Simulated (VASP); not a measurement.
# CuO (C2/c) in VASP: settings compared, part 2 of 2

VASP 6.6.1. The steps go on from the part before.

## (4) Vibrations by perturbation theory, PBE

Input file INCAR:

```
SYSTEM = CuO
ALGO = Normal ; EDIFF = 1E-8
ENCUT = 520 ; GGA = PE
IBRION = 8 ; ISIF = 2
ISMEAR = -1 ; LASPH = .True.
LCHARG = .False. ; LREAL = .False.
LWAVE = .False. ; NBANDS = 25
NELM = 80 ; NSW = 1
PREC = Accurate ; SIGMA = 0.05
```

Input file KPOINTS:

```
k-points
0
Gamma
  7 7 4
  0 0 0
```

Input file POSCAR:

```
CuO
1.0
    2.3418500000     -1.7113000000      0.0000000000
    2.3418500000      1.7113000000      0.0000000000
   -0.8500274268      0.0000000000      5.0578693947
Cu O
2 2
Direct
    0.5000000000      0.0000000000      0.5000000000
    0.0000000000      0.5000000000      0.0000000000
    0.4184000000      0.5816000000      0.7500000000
    0.5816000000      0.4184000000      0.2500000000
```

Potentials or basis: VASP PAW PBE potentials, release 64 (Cu, O).

Command:

```console
$ cat potpaw_PBE.64/Cu/POTCAR potpaw_PBE.64/O/POTCAR > POTCAR
$ mpirun -np 1 vasp_std > vasp.out
```

OUTCAR:

```text
SYSTEM = CuO
   EDIFF = 1E-8
   ENCUT = 520
   GGA = PE
   IBRION = 8
   ISIF = 2
   ISMEAR = -1
   LASPH = .True.
   LREAL = .False.
   NELM = 80
   NSW = 1
   PREC = Accurate

 ion  position               nearest neighbor table
   1  0.500  0.000  0.500-   3 1.95   4 1.95   4 1.96   3 1.96
   2  0.000  0.500  0.000-   4 1.95   3 1.95   4 1.96   3 1.96
   3  0.418  0.582  0.750-   2 1.95   1 1.95   2 1.96   1 1.96
   4  0.582  0.418  0.250-   1 1.95   2 1.95   2 1.96   1 1.96

  LATTYP: Found a base centered monoclinic cell.
 ALAT       =     4.6837000000
 B/A-ratio  =     0.7307470589
 C/A-ratio  =     1.0950317057
 COS(beta)  =    -0.1657361228

[... 941 lines left out ...]
  1Y    -5.361513   -7.778133   -2.065510   -0.220861    0.815279   -0.191879    2.791187    3.481427    1.128694    2.791187    3.481427    1.128694
  1Z     1.168370   -2.067050  -15.885024   -0.123013    0.189616    4.610926   -0.522679    0.938717    5.637049   -0.522679    0.938717    5.637049
  2X     0.377299   -0.221016   -0.121156  -10.396968    5.360936    1.166443    5.009835   -2.569960   -0.522643    5.009835   -2.569960   -0.522643
  2Y     0.220861    0.815279    0.191879    5.361513   -7.778133    2.065510   -2.791187    3.481427   -1.128694   -2.791187    3.481427   -1.128694
  2Z    -0.123013   -0.189616    4.610926    1.168370    2.067050  -15.885024   -0.522679   -0.938717    5.637049   -0.522679   -0.938717    5.637049
  3X     4.996729    2.792511   -0.529442    4.996729   -2.792511   -0.529442   -8.179607    0.000000    1.213410   -1.813852    0.000000   -0.154526
  3Y     2.573008    3.458188    0.940512   -2.573008    3.458188   -0.940512    0.000000   -5.918213    0.000000    0.000000   -0.998162    0.000000
  3Z    -0.536821    1.129199    5.653285   -0.536821   -1.129199    5.653285    1.231083    0.000000  -12.751327   -0.157440    0.000000    1.444758
  4X     4.996729    2.792511   -0.529442    4.996729   -2.792511   -0.529442   -1.813852    0.000000   -0.154526   -8.179607    0.000000    1.213410
  4Y     2.573008    3.458188    0.940512   -2.573008    3.458188   -0.940512    0.000000   -0.998162    0.000000    0.000000   -5.918213    0.000000
  4Z    -0.536821    1.129199    5.653285   -0.536821   -1.129199    5.653285   -0.157440    0.000000    1.444758    1.231083    0.000000  -12.751327

 Eigenvectors and eigenvalues of the dynamical matrix
 ----------------------------------------------------

   1 f  =   15.091238 THz    94.821044 2PiTHz  503.389512 cm-1    62.412317 meV
             X         Y         Z           dx          dy          dz
      0.745911 -0.855650  2.528935     0.168358    0.032801   -0.267910
      1.170925  0.855650  0.000000     0.168358   -0.032801   -0.267910
      1.704329  0.279284  3.793402    -0.335458    0.000000    0.535043
      2.129343 -0.279284  1.264467    -0.335458   -0.000000    0.535043
[... 71 lines left out ...]
  12 f/i=    0.021586 THz     0.135626 2PiTHz    0.720016 cm-1     0.089271 meV
             X         Y         Z           dx          dy          dz
      0.745911 -0.855650  2.528935     0.002039    0.631236    0.000590
      1.170925  0.855650  0.000000    -0.002039    0.631236   -0.000590
      1.704329  0.279284  3.793402     0.000000    0.318648   -0.000000
      2.129343 -0.279284  1.264467     0.000000    0.318648   -0.000000

--------------------------------------------------------------------------------------------------------

 ELASTIC MODULI CONTR FROM IONIC RELAXATION (kBar)
 Direction    XX          YY          ZZ          XY          YZ          ZX
 --------------------------------------------------------------------------------
 XX          -1.4482    -21.5146    -24.3061      0.0000      0.0000    -26.6907
 YY         -21.5146   -319.6170   -361.0879      0.0000      0.0000   -396.5120
 ZZ         -24.3061   -361.0879   -407.9396      0.0000      0.0000   -447.9601
 XY           0.0000      0.0000      0.0000    -67.6939   -147.1478      0.0000
 YZ           0.0000      0.0000      0.0000   -147.1478   -417.0844      0.0000
 ZX         -26.6907   -396.5120   -447.9601      0.0000      0.0000   -491.9069
 --------------------------------------------------------------------------------
```

stdout:

```text
POSCAR found type information on POSCAR CuO
 POSCAR found :  2 types and       4 ions
 scaLAPACK will be used
 LDA part: xc-table for (Slater+PW92), standard interpolation
 POSCAR, INCAR and KPOINTS ok, starting setup
 FFT: planning ... GRIDC
 FFT: planning ... GRID_SOFT
 FFT: planning ... GRID
 WAVECAR not read
 entering main loop
 Linear response reoptimize wavefunctions to high precision
 Linear response DOF=           6
 Linear response progress:
 first order change of Fermi-energy   0.13949E-03
 force on displaced ion       1 direction 1 : -10.397  -5.361   1.166
 Linear response progress:
 first order change of Fermi-energy   0.29522E-03
 force on displaced ion       1 direction 2 :  -5.362  -7.778  -2.066
 Linear response progress:
 first order change of Fermi-energy   0.16345E-03
 force on displaced ion       1 direction 3 :   1.168  -2.067 -15.885
 Linear response progress:
 first order change of Fermi-energy  -0.60141E-05
 force on displaced ion       3 direction 1 :  -8.180   0.001   1.213
 Linear response progress:
 first order change of Fermi-energy  -0.34656E+00
 force on displaced ion       3 direction 2 :   0.000  -5.918   0.000
 Linear response progress:
 first order change of Fermi-energy   0.14187E-04
 force on displaced ion       3 direction 3 :   1.231  -0.003 -12.751
 Linear response finished
```

Wall time 19 min (1 thread of Intel Xeon 8259CL, shared host); peak memory 0.38 GiB.

Results:

- Highest phonon frequency at Γ, LO-TO splitting left out: 503 cm⁻¹

Phonon frequencies in cm⁻¹ (negative: imaginary):
```
              q point                                 frequencies
(0.000, 0.000, 0.000)  -1 0 0 137 155 289 296 323 412 467 495 503
```

Caveat: the cell stands under pressure or tension, which shifts response properties.

## (5) Elastic constants, LDA

Input file INCAR:

```
PREC = Accurate ; ENCUT = 600
EDIFF = 1E-8 ; ISMEAR = -1
SIGMA = 0.05 ; LREAL = F
LASPH = T ; NELM = 100
ALGO = Normal ; ISIF = 3
LWAVE = F ; LCHARG = F
GGA = CA ; NBANDS = 25
IBRION = 6 ; NFREE = 2
POTIM = 0.015 ; NSW = 1
```

Input file KPOINTS:

```
Automatic mesh
0
Gamma
  7 7 4
```

POSCAR is that of step 4.

Potentials or basis: VASP PAW LDA potentials, release 64 (Cu, O).

Command:

```console
$ cat potpaw_LDA.64/Cu/POTCAR potpaw_LDA.64/O/POTCAR > POTCAR
$ mpirun -np 1 vasp_std > vasp.out
```

OUTCAR:

```text
PREC = Accurate
   ENCUT = 600
   EDIFF = 1E-8
   ISMEAR = -1
   LREAL = F
   LASPH = T
   NELM = 100
   ISIF = 3
   GGA = CA
   IBRION = 6
   NFREE = 2
   POTIM = 0.015
   NSW = 1

 ion  position               nearest neighbor table
   1  0.500  0.000  0.500-   3 1.95   4 1.95   4 1.96   3 1.96
   2  0.000  0.500  0.000-   4 1.95   3 1.95   4 1.96   3 1.96
   3  0.418  0.582  0.750-   2 1.95   1 1.95   2 1.96   1 1.96
   4  0.582  0.418  0.250-   1 1.95   2 1.95   2 1.96   1 1.96

  LATTYP: Found a base centered monoclinic cell.
 ALAT       =     4.6837000000
 B/A-ratio  =     0.7307470589
 C/A-ratio  =     1.0950317057
 COS(beta)  =    -0.1657361228

  Lattice vectors:

 A1 = (   2.3418500000,  -1.7113000000,   0.0000000000)
 A2 = (   2.3418500000,   1.7113000000,   0.0000000000)
 A3 = (  -0.8500274268,   0.0000000000,   5.0578693947)

Analysis of symmetry for initial positions (statically):
=====================================================================
 Subroutine PRICEL returns:
 Original cell was already a primitive cell.

 Routine SETGRP: Setting up the symmetry group for a
 base centered monoclinic supercell.

 Subroutine GETGRP returns: Found  4 space group operations
 (whereof  2 operations were pure point group operations)
 out of a pool of  4 trial point group operations.

[... 1079 lines left out ...]
  FREE ENERGIE OF THE ION-ELECTRON SYSTEM (eV)
  ---------------------------------------------------
  free  energy   TOTEN  =       -23.1596399234 eV

  energy  without entropy=      -23.1414543703  energy(sigma->0) =      -23.15054715

 INTERNAL STRAIN TENSORS FROM STRAINED CELLS
 ============================================

 INTERNAL STRAIN TENSOR FOR ION    1 for displacements in x,y,z  (eV/Angst):
          X           Y           Z          XY          YZ          ZX
  --------------------------------------------------------------------------------
  x    -0.00000     0.00000     0.00000     0.00000     0.00000     0.00000
  y    -0.00000    -0.00000     0.00000     0.00000     0.00000     0.00000
  z     0.00000     0.00000     0.00000     0.00000     0.00000     0.00000

 INTERNAL STRAIN TENSORS FROM DISPLACED ATOMS
 ============================================

 INTERNAL STRAIN TENSOR FOR ION    1 for displacements in x,y,z  (eV/Angst):
          X           Y           Z          XY          YZ          ZX
  --------------------------------------------------------------------------------
  x     0.00000     0.00000     0.00000     0.00000     0.00000     0.00000
  y     0.00000     0.00000     0.00000     0.00000     0.00000     0.00000
  z     0.00000     0.00000     0.00000     0.00000     0.00000     0.00000

 INTERNAL STRAIN TENSOR FOR ION    4 for displacements in x,y,z  (eV/Angst):
          X           Y           Z          XY          YZ          ZX
  --------------------------------------------------------------------------------
  x     0.00000     0.00000     0.00000     1.18258     3.35610     0.00000
  y     0.47073     4.40675     4.42363     0.00000     0.00000     3.43875
  z     0.00000     0.00000     0.00000     2.31939     4.31034     0.00000

 Eigenvectors and eigenvalues of the dynamical matrix
 ----------------------------------------------------

   1 f  =   14.173428 THz    89.054272 2PiTHz  472.774655 cm-1    58.616560 meV
             X         Y         Z           dx          dy          dz
      0.745911 -0.855650  2.528935     0.172434    0.030449   -0.265483
      1.170925  0.855650  0.000000     0.172434   -0.030449   -0.265483
      1.704329  0.279284  3.793402    -0.343439    0.000000    0.530008
      2.129343 -0.279284  1.264467    -0.343439   -0.000000    0.530008
[... 71 lines left out ...]
  12 f/i=    0.010425 THz     0.065503 2PiTHz    0.347745 cm-1     0.043115 meV
             X         Y         Z           dx          dy          dz
      0.745911 -0.855650  2.528935    -0.141949    0.000482   -0.616120
      1.170925  0.855650  0.000000    -0.141949   -0.000482   -0.616120
      1.704329  0.279284  3.793402    -0.071096    0.000000   -0.308532
      2.129343 -0.279284  1.264467    -0.071096    0.000000   -0.308532

--------------------------------------------------------------------------------------------------------

 ELASTIC MODULI CONTR FROM IONIC RELAXATION (kBar)
 Direction    XX          YY          ZZ          XY          YZ          ZX
 --------------------------------------------------------------------------------
 XX          -3.8803    -36.3254    -36.4645      0.0000      0.0000    -28.3460
 YY         -36.3254   -340.0599   -341.3625      0.0000      0.0000   -265.3613
 ZZ         -36.4645   -341.3625   -342.6701      0.0000      0.0000   -266.3778
 XY           0.0000      0.0000      0.0000    -62.0318   -139.3321      0.0000
 YZ           0.0000      0.0000      0.0000   -139.3321   -323.7894      0.0000
 ZX         -28.3460   -265.3613   -266.3778      0.0000      0.0000   -207.0713
 --------------------------------------------------------------------------------

 TOTAL ELASTIC MODULI (kBar)
 Direction    XX          YY          ZZ          XY          YZ          ZX
 --------------------------------------------------------------------------------
 XX        2482.5757   1334.2904   1527.8031      0.0000      0.0000   -311.3451
 YY        1334.2904    945.6297    937.6196      0.0000      0.0000   -310.1838
 ZZ        1527.8031    937.6196   2934.6338      0.0000      0.0000   -616.1688
 XY           0.0000      0.0000      0.0000    574.5340    -45.3164      0.0000
 YZ           0.0000      0.0000      0.0000    -45.3164    182.6121      0.0000
 ZX        -311.3451   -310.1838   -616.1688      0.0000      0.0000    449.7746
 --------------------------------------------------------------------------------
```

OSZICAR:

```text
N       E                     dE             d eps       ncg     rms          rms(c)
DAV:   1     0.308873579170E+03    0.30887E+03   -0.17795E+04  3240   0.244E+03
DAV:   2     0.119215991459E+02   -0.29695E+03   -0.27279E+03  3021   0.424E+02
DAV:   3    -0.276644112261E+02   -0.39586E+02   -0.37392E+02  3696   0.168E+02
DAV:   4    -0.291106415896E+02   -0.14462E+01   -0.14370E+01  3852   0.344E+01
[... 333 lines left out ...]
DAV:   8    -0.231596403663E+02    0.87599E-07   -0.68444E-06  8599   0.851E-02    0.740E-03
DAV:   9    -0.231596400141E+02    0.35219E-06   -0.19003E-06  7538   0.289E-02    0.227E-03
DAV:  10    -0.231596399371E+02    0.77043E-07   -0.86526E-08  7805   0.112E-02    0.120E-03
DAV:  11    -0.231596399246E+02    0.12462E-07   -0.28597E-08  2811   0.541E-03    0.293E-04
DAV:  12    -0.231596399234E+02    0.11596E-08   -0.93124E-09  3901   0.208E-03
  25 F= -.23159640E+02 E0= -.23150547E+02  d E =-.181856E-01
```

stdout:

```text
POSCAR found type information on POSCAR CuO
 POSCAR found :  2 types and       4 ions
 scaLAPACK will be used
 LDA part: xc-table for (Slater(with rela. corr.)+CA(PZ))
 , standard interpolation
 POSCAR, INCAR and KPOINTS ok, starting setup
 FFT: planning ... GRIDC
 FFT: planning ... GRID_SOFT
 FFT: planning ... GRID
 WAVECAR not read
 entering main loop
 Found     6 degrees of freedom:
 Adding 6 more for cell shape distortion
 Finite differences POTIM= 0.01500 DOF=  12
 bond charge predicted
 Finite differences progress:
 bond charge predicted
 Finite differences progress:
 bond charge predicted
 Finite differences progress:
 bond charge predicted
 Finite differences progress:
 bond charge predicted
 Finite differences progress:
 bond charge predicted
 Finite differences progress:
 bond charge predicted
 Finite differences progress:
 bond charge predicted
 Finite differences progress:
 bond charge predicted
 Finite differences progress:
 bond charge predicted
 Finite differences progress:
 bond charge predicted
 Finite differences progress:
 bond charge predicted
 Finite differences progress:
 bond charge predicted
 Finite differences progress:
 bond charge predicted
 Finite differences progress:
 bond charge predicted
 Finite differences progress:
 bond charge predicted
 Finite differences progress:
 bond charge predicted
 Finite differences progress:
 bond charge predicted
 Finite differences progress:
 bond charge predicted
 Finite differences progress:
 bond charge predicted
 Finite differences progress:
 bond charge predicted
 Finite differences progress:
 bond charge predicted
 Finite differences progress:
 bond charge predicted
 Finite differences progress:
 bond charge predicted
 Finite differences progress:
```

Wall time 42 min (1 thread of Oxide Virtual Turin-like, shared host); peak memory 0.32 GiB.

What came out:

| Item | Value |
| --- | --- |
| Voigt bulk modulus | 146 GPa |
| Highest phonon frequency at Γ, LO-TO splitting left out | 473 cm⁻¹ |

Phonon frequencies in cm⁻¹ (negative: imaginary):
```
              q point                                frequencies
(0.000, 0.000, 0.000)  0 0 0 144 162 277 282 297 395 443 469 473
```

Elastic tensor in Voigt notation (GPa, in the Cartesian axes of the cell as first typed):
```
238 126 142   0 -31   0
126  89  85   0 -31   0
142  85 282   0 -62   0
  0   0   0  18   0  -5
-31 -31 -62   0  45   0
  0   0   0  -5   0  57
```

Clamped-ion elastic tensor (GPa):
```
239 129 146   0 -28   0
129 123 119   0  -4   0
146 119 316   0 -35   0
  0   0   0  51   0   9
-28  -4 -35   0  66   0
  0   0   0   9   0  64
```

Note on the elastic constants: the pressures along x, y and z are −9.8, −5.4 and −11.6 GPa, with shear stresses of up to 0.28 GPa, from OUTCAR's first "in kB" line. By the convention of its IBRION = 6 tables, VASP leaves the pressure out of the nine constants of the upper-left block (C11, C12, …, C33). The slopes of stress against strain, which give the moduli and decide stability, include it. So each of those nine had the mean of the pressures along its two axes added, and the others, such as C44, are unchanged. For a stress that isn't hydrostatic this is approximate, and the constants may still be off by about 6.3 GPa. That makes C11 238 GPa in place of 248, and the Voigt bulk modulus 146 GPa in place of 155. The table in the OUTCAR excerpt is as VASP printed it.

Caveat: the cell is under stress, which shifts elastic constants.
